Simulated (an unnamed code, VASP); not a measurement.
# CaO in VASP and in the unnamed code

```
Ca O
1.0
     0.00000    2.35373    2.35373
     2.35373    0.00000    2.35373
     2.35373    2.35373    0.00000
Ca O
1 1
Direct
  0.00000 0.00000 0.00000
  0.50000 0.50000 0.50000
```

Alike in both runs: functional LDA; k mesh 8 × 8 × 8; occupations gaussian, width 0.02 eV; no spin polarisation.

The unnamed code relaxed the structure, and its values are those at the end. VASP's run is a single point on that final structure, the one shown.

|  | VASP | unnamed code |
| --- | --- | --- |
| version | VASP 6.6.1 | unnamed code |
| potentials or method | VASP PAW LDA potentials, release 64 (Ca_sv, O_h), cutoff 910 eV | scalar-relativistic, plane waves, PAW |
| valence electrons in the cell | 16 | 16 |

The unnamed code gave:

| Property | Result |
| --- | --- |
| gap on the k mesh at the Fermi level (eV) | 3.45 |
| least direct gap on the mesh (eV) | 3.81 |

**Question.** Estimate VASP's values.

**Answer.** gap on the k mesh at the Fermi level (eV): 3.42; least direct gap on the mesh (eV): 3.78.

LDA's correlation is that of Perdew and Zunger in VASP and of Perdew and Wang (1992) in the unnamed code.

Noted on VASP's run: the cutoff is short for stress, so the pressure is rough.

Run times:

|  | VASP | unnamed code |
| --- | --- | --- |
| wall time | not given | 1.8 s |
| run on | 1 core | 2 threads |
| processor | Intel Xeon Platinum 8488C (Sapphire Rapids) | Intel Xeon 6975P-C (Granite Rapids) |
| launch command | `mpirun -np 1 vasp_std > vasp.out` | `dft run input.yaml --threads 2 --pin off --max-ram 6144MiB --backend cpu --events-out ev --progress --plain --runs-dir out` |

Each run was timed once on a host shared with other jobs, which can slow it. The unnamed code's time covers its whole relaxation, of 4 steps. The unnamed code was a development build.
